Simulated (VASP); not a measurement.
# AlH7 (P-62m) in VASP: relaxation of cell and atoms with PBE

Aim: the relaxation of cell and atoms of AlH7 with PBE.

All numbers are computed with VASP 6.6.1; they aren't measurements. Logs are shortened: lines on timing, memory, paths and dates and some standing lists are left out, and cuts for length are marked.

### 1 The cell of the first run

Symmetry: P-62m, No. 189, hexagonal system. The conventional cell has a = 5.631 Å, b = 5.631 Å, c = 5.675 Å, α = 90.00°, β = 90.00°, γ = 120.00°. Al (site symmetry -62m) has 3 H at 1.59 Å within 2.1 Å. Within 1.0 Å of H (site symmetry 3) lie 1 H at 0.75 Å. H (site symmetry m2m) has 1 Al at 1.59 Å within 2.1 Å.

### 2 Relaxation of cell and atoms, PBE

The input, INCAR:

```
SYSTEM = AlH7
  PREC = Accurate
  ENCUT = 600
  EDIFF = 1E-6
  ISMEAR = 0
  SIGMA = 0.02
  LREAL = .False.
  LASPH = .True.
  NELM = 80
  ALGO = Normal
  ISIF = 3
  LWAVE = .False.
  LCHARG = .False.
  GGA = PE
  IBRION = 2
  NSW = 100
  EDIFFG = -0.01
```

The input, KPOINTS:

```
regular mesh
0
Gamma
  6 6 4
  0 0 0
```

The input, POSCAR:

```
AlH7
1.0
    5.6308806280      0.0000000000      0.0000000000
   -2.8154403140      4.8764856695      0.0000000000
    0.0000000000      0.0000000000      5.6748021290
Al H
1 7
Direct
    0.0000000000      0.0000000000      0.0000000000
    0.3333333333      0.6666666667      0.5662522089
    0.3333333333      0.6666666667      0.4337477911
    0.6666666667      0.3333333333      0.4337477911
    0.6666666667      0.3333333333      0.5662522089
    0.2829597096      0.0000000000      0.0000000000
    0.7170402904      0.7170402904      0.0000000000
    0.0000000000      0.2829597096      0.0000000000
```

Potentials or basis: VASP PAW PBE potentials, release 64 (Al, H).

Started as:

```sh
$ cat potpaw_PBE.64/Al/POTCAR potpaw_PBE.64/H/POTCAR > POTCAR
$ mpirun -np 1 vasp_std > vasp.out
```

OUTCAR:

```text
SYSTEM = AlH7
   PREC = Accurate
   ENCUT = 600
   EDIFF = 1E-6
   ISMEAR = 0
   LREAL = .False.
   LASPH = .True.
   NELM = 80
   ISIF = 3
   GGA = PE
   IBRION = 2
   NSW = 100
   EDIFFG = -0.01

 ion  position               nearest neighbor table
   1  0.000  0.000  0.000-   7 1.59   8 1.59   6 1.59
   2  0.333  0.667  0.566-   3 0.75
   3  0.333  0.667  0.434-   2 0.75
   4  0.667  0.333  0.434-   5 0.75
   5  0.667  0.333  0.566-   4 0.75
   6  0.283  0.000  0.000-   1 1.59
   7  0.717  0.717  0.000-   1 1.59
   8  0.000  0.283  0.000-   1 1.59

  LATTYP: Found a hexagonal cell.
 ALAT       =     5.6308806280
 C/A-ratio  =     1.0078001123

  Lattice vectors:

 A1 = (   5.6308806280,   0.0000000000,   0.0000000000)
 A2 = (  -2.8154403140,   4.8764856695,   0.0000000000)
 A3 = (   0.0000000000,   0.0000000000,   5.6748021290)

Analysis of symmetry for initial positions (statically):
=====================================================================
 Subroutine PRICEL returns:
 Original cell was already a primitive cell.

 Routine SETGRP: Setting up the symmetry group for a
 hexagonal supercell.

 Subroutine GETGRP returns: Found 12 space group operations
 (whereof 12 operations were pure point group operations)
 out of a pool of 24 trial point group operations.

The static configuration has the point symmetry D_3h.

Analysis of symmetry for dynamics (positions and initial velocities):
=====================================================================
 Subroutine PRICEL returns:
 Original cell was already a primitive cell.

 Routine SETGRP: Setting up the symmetry group for a
 hexagonal supercell.

 Subroutine GETGRP returns: Found 12 space group operations
 (whereof 12 operations were pure point group operations)
 out of a pool of 24 trial point group operations.

The dynamic configuration has the point symmetry D_3h.

 Subroutine INISYM returns: Found 12 space group operations
 (whereof 12 operations are pure point group operations),
 and found     1 'primitive' translations

----------------------------------------------------------------------------------------

                                     Primitive cell

  volume of cell :     155.8239

  direct lattice vectors                    reciprocal lattice vectors
     5.630880628  0.000000000  0.000000000     0.177592115  0.102532855  0.000000000
    -2.815440314  4.876485670  0.000000000     0.000000000  0.205065711  0.000000000
     0.000000000  0.000000000  5.674802129     0.000000000  0.000000000  0.176217598

  length of vectors
     5.630880628  5.630880628  5.674802129     0.205065711  0.205065711  0.176217598

  position of ions in fractional coordinates (direct lattice)
     0.000000000  0.000000000  0.000000000
     0.333333333  0.666666667  0.566252209
     0.333333333  0.666666667  0.433747791
     0.666666667  0.333333333  0.433747791
     0.666666667  0.333333333  0.566252209
     0.282959710  0.000000000  0.000000000
     0.717040290  0.717040290  0.000000000
     0.000000000  0.282959710  0.000000000

  ion indices of the primitive-cell ions
   primitive index   ion index
                 1           1
                 2           2
                 3           3
                 4           4
                 5           5
                 6           6
                 7           7
                 8           8

----------------------------------------------------------------------------------------

 KPOINTS: regular mesh

Automatic generation of k-mesh.
 Grid dimensions read from file:
 generate k-points for:    6    6    4

 Generating k-lattice:

  Cartesian coordinates                     Fractional coordinates (reciprocal lattice)
     0.029598686  0.017088809  0.000000000     0.166666667  0.000000000  0.000000000
     0.000000000  0.034177618  0.000000000     0.000000000  0.166666667  0.000000000
     0.000000000  0.000000000  0.044054399     0.000000000  0.000000000  0.250000000

  Length of vectors
     0.034177618  0.034177618  0.044054399

  Shift w.r.t. Gamma in fractional coordinates (k-lattice)
     0.000000000  0.000000000  0.000000000

 Subroutine IBZKPT returns following result:
 ===========================================

 Found     21 irreducible k-points:

 Following reciprocal coordinates:
            Coordinates               Weight
  0.000000  0.000000  0.000000      1.000000
  0.166667  0.000000  0.000000      6.000000
  0.333333  0.000000  0.000000      6.000000
  0.500000  0.000000  0.000000      3.000000
  0.166667  0.166667  0.000000      6.000000
  0.333333  0.166667  0.000000     12.000000
[... 13 lines left out ...]
  0.333333  0.166667  0.500000     12.000000
  0.333333  0.333333  0.500000      2.000000
   k-points           NKPTS =     21   k-points in BZ     NKDIM =     21   number of bands    NBANDS=     10
   number of dos      NEDOS =    301   number of ions     NIONS =      8
   total plane-waves  NPLWV = 110592
   dimension x,y,z NGX =    48 NGY =   48 NGZ =   48
   dimension x,y,z NGXF=    96 NGYF=   96 NGZF=   96
   ions per type =               1   7
   NGX,Y,Z   is equivalent  to a cutoff of  14.17, 14.17, 14.06 a.u.
   NGXF,Y,Z  is equivalent  to a cutoff of  28.34, 28.34, 28.12 a.u.
 SYSTEM =  AlH7
   PREC   = accura    normal or accurate (medium, high low for compatibility)
   ISTART =      0    job   : 0-new  1-cont  2-samecut
   ICHARG =      2    charge: 1-file 2-atom 10-const
   ISPIN  =      1    spin polarized calculation?
   LNONCOLLINEAR =      F non collinear calculations
   LSORBIT =      F    spin-orbit coupling
   LASPH  =      T    aspherical Exc in radial PAW
   ENCUT  =  600.0 eV  44.10 Ry    6.64 a.u.  11.25 11.25 11.33*2*pi/ulx,y,z
   NELM   =     80;   NELMIN=  2; NELMDL= -5     # of ELM steps
   EDIFF  = 0.1E-05   stopping-criterion for ELM
   LREAL  =      F    real-space projection
   EDIFFG = -.1E-01   stopping-criterion for IOM
   NSW    =    100    number of steps for IOM
   IBRION =      2    ionic relax: 0-MD 1-quasi-New 2-CG
   NFREE  =      1    steps in history (QN), initial steepest desc. (CG)
   ISIF   =      3    stress and relaxation
   ISYM   =      2    0-nonsym 1-usesym 2-fastsym
   POTIM  = 0.5000    time-step for ionic-motion
   TEBEG  =    0.0;   TEEND  =   0.0 temperature during run
   PSTRESS=    0.0 pullay stress
   NELECT =      10.0000    total number of electrons
   NUPDOWN=      -1.0000    fix difference up-down
   EMIN   =  10.00;   EMAX   =-10.00  energy-range for DOS
   EFERMI =   0.00;   METHOD = LEGACY
   ISMEAR =     0;   SIGMA  =   0.02  broadening in eV -4-tet -1-fermi 0-gaus
   EFERMI_NEDOS =   21; number of points for ismear=-14 and -15
   IALGO  =     38    algorithm
   IMIX   =      4    mixing-type and parameters
     AMIX     =   0.40;   BMIX     =  1.00
     AMIX_MAG =   1.60;   BMIX_MAG =  1.00
  volume/ion in A,a.u.               =      19.48       131.44
  Fermi-wavevector in a.u.,A,eV,Ry     =   0.655436  1.238594  5.845010  0.429596
  Thomas-Fermi vector in A             =   1.726311
   LORBIT       =      0    0 simple, 1 ext, 2 COOP (PROOUT), +10 PAW based schemes
   GGA     = PE    functional components
   LHFCALC =     F    Hartree Fock is set to
   AEXX    =    0.0000 exact exchange contribution
   IVDW    =     0    specifies the selected vdW correction
   LEPSILON=     F    determine dielectric tensor
   LRPA    =     F    only Hartree local field effects (RPA)
 conjugate gradient relaxation of ions
 non-spin polarized calculation
 Gauss-broadening in eV      SIGMA  =   0.02
  energy-cutoff  :      600.00
  volume of cell :      155.82
 maximum number of plane-waves:      5242
 NGX is ok and might be reduce to    48
   NGX = 23   NGY = 23   NGZ = 23

--------------------------------------- Ionic step        1  -------------------------------------------

 number of electron      10.0000003 magnetization

 Free energy of the ion-electron system (eV)
  ---------------------------------------------------
  ext. energy  EPLUGINS =         0.00000000
  ---------------------------------------------------
  free energy    TOTEN  =       -26.09419560 eV

  energy without entropy =      -26.09419560  energy(sigma->0) =      -26.09419560

------------------------ aborting loop because EDIFF is reached ----------------------------------------

  FORCE on cell =-STRESS in cart. coord.  units (eV):
  Direction    XX          YY          ZZ          XY          YZ          ZX
  --------------------------------------------------------------------------------------
  -------------------------------------------------------------------------------------
  Total       -0.0244101     -0.0244101     -0.0327179      0.0000000      0.0000000      0.0000000
  in kB       -0.2509840     -0.2509840     -0.3364052      0.0000000      0.0000000      0.0000000
  external PRESSURE =      -0.2794577 kB  Pullay stress =       0.0000000 kB

 VOLUME and BASIS-vectors are now :
 -----------------------------------------------------------------------------
  energy-cutoff  :      600.00
  volume of cell :      155.82
      direct lattice vectors                 reciprocal lattice vectors
     5.630880628  0.000000000  0.000000000     0.177592115  0.102532855  0.000000000
    -2.815440314  4.876485670  0.000000000     0.000000000  0.205065711  0.000000000
     0.000000000  0.000000000  5.674802129     0.000000000  0.000000000  0.176217598
[... 43 lines left out ...]
 POSITION                                       TOTAL-FORCE (eV/Angst)
 -----------------------------------------------------------------------------------
      5.63005      0.00000      0.00000         0.000000     -0.000000     -0.000000
     -0.00000      3.25051      3.21187         0.000000      0.000000      0.046441
     -0.00000      3.25051      2.46181         0.000000      0.000000     -0.046441
      2.81503      1.62526      2.46181         0.000000      0.000000     -0.046441
      2.81503      1.62526      3.21187         0.000000      0.000000      0.046441
     -1.22221      4.87577      0.00000         0.001232      0.000000     -0.000000
      2.01862      3.49635      0.00000        -0.000616     -0.001067     -0.000000
     -0.79641      1.37942      0.00000        -0.000616      0.001067     -0.000000
 -----------------------------------------------------------------------------------
    total drift:                                0.000000      0.000000      0.000000

  FREE ENERGIE OF THE ION-ELECTRON SYSTEM (eV)
  ---------------------------------------------------
  free  energy   TOTEN  =       -26.0941508955 eV

  energy  without entropy=      -26.0941508955  energy(sigma->0) =      -26.09415090

--------------------------------------- Ionic step        3  -------------------------------------------

 number of electron      10.0000002 magnetization

 Free energy of the ion-electron system (eV)
  ---------------------------------------------------
  ext. energy  EPLUGINS =         0.00000000
  ---------------------------------------------------
  free energy    TOTEN  =       -26.09420853 eV

  energy without entropy =      -26.09420853  energy(sigma->0) =      -26.09420853

 E-fermi :  -4.8002     XC(G=0):  -4.9784

 val. band max:       -4.9082986994   @ k =   0.0000   0.0000   0.5000
 cond. band min:      -0.8512430607   @ k =   0.3333   0.3333   0.5000
 fundamental gap:      4.0570556387
 Fermi energy:        -4.8002084600

 k-point     1 :       0.0000    0.0000    0.0000
  band No.  band energies     occupation
      1      -8.9546      2.00000
      2      -7.9856      2.00000
      3      -7.9327      2.00000
      4      -4.9252      2.00000
      5      -4.9252      2.00000
      6      -0.4558      0.00000
      7       1.5411      0.00000
      8       2.5222      0.00000
      9       2.5222      0.00000
     10       3.2676      0.00000

 k-point     2 :       0.1667    0.0000    0.0000
  band No.  band energies     occupation
      1      -8.8785      2.00000
      2      -7.9923      2.00000
      3      -7.9731      2.00000
      4      -5.0323      2.00000
      5      -4.9616      2.00000
      6      -0.3537      0.00000
      7       1.5509      0.00000
      8       2.4563      0.00000
      9       2.8539      0.00000
     10       3.2927      0.00000
[... 267 lines left out ...]
 POSITION                                       TOTAL-FORCE (eV/Angst)
 -----------------------------------------------------------------------------------
     -0.00000      0.00000      0.00000         0.000000      0.000000     -0.000000
     -0.00000      3.25084      3.21289         0.000000      0.000000      0.002547
     -0.00000      3.25084      2.46155         0.000000      0.000000     -0.002547
      2.81531      1.62542      2.46155         0.000000      0.000000     -0.002547
      2.81531      1.62542      3.21289         0.000000      0.000000      0.002547
      1.59316      0.00000      0.00000        -0.003381      0.000000     -0.000000
      2.01873      3.49654      0.00000         0.001691      0.002928     -0.000000
      4.83404      1.37971      0.00000         0.001691     -0.002928     -0.000000
 -----------------------------------------------------------------------------------
    total drift:                                0.000000      0.000000      0.000000

  FREE ENERGIE OF THE ION-ELECTRON SYSTEM (eV)
  ---------------------------------------------------
  free  energy   TOTEN  =       -26.0942085255 eV

  energy  without entropy=      -26.0942085255  energy(sigma->0) =      -26.09420853

 reached required accuracy - stopping structural energy minimisation
```

Run time: 56 s. Hardware: 1 thread of AMD EPYC 7R13 (Zen 3), shared host; peak memory 0.3 GiB.

What came out:

```
Free energy                            : -26.0942 eV
Relaxed volume                         : 19.47 Å³/atom
Relaxed cell                           : a = 5.631 Å, b = 5.631 Å, c = 5.674 Å, α = 90.00°, β = 90.00°, γ = 120.00°
Space group after relaxing (to 0.05 Å) : P-62m (No. 189)
Energy gained by relaxing              : 0.0 meV/atom
Ionic steps                            : 3
Pressure after relaxing                : 0.0 GPa
Largest force after relaxing           : 0.003 eV/Å
Band gap on the k mesh                 : 4.06 eV, indirect (least direct gap 4.25 eV)
```

Forces on the atoms (eV/Å):
```
Al   0.000  0.000  0.000
H    0.000  0.000  0.003
H    0.000  0.000 -0.003
H    0.000  0.000 -0.003
H    0.000  0.000  0.003
H   -0.003  0.000  0.000
H    0.002  0.003  0.000
H    0.002 -0.003  0.000
```

Final structure:
```
Al H
1.0
     5.63062    0.00000    0.00000
    -2.81531    4.87626    0.00000
     0.00000    0.00000    5.67445
Al H
1 7
Direct
  0.00000 0.00000 0.00000
  0.33333 0.66667 0.56620
  0.33333 0.66667 0.43380
  0.66667 0.33333 0.43380
  0.66667 0.33333 0.56620
  0.28295 0.00000 0.00000
  0.71705 0.71705 0.00000
  0.00000 0.28295 0.00000
```
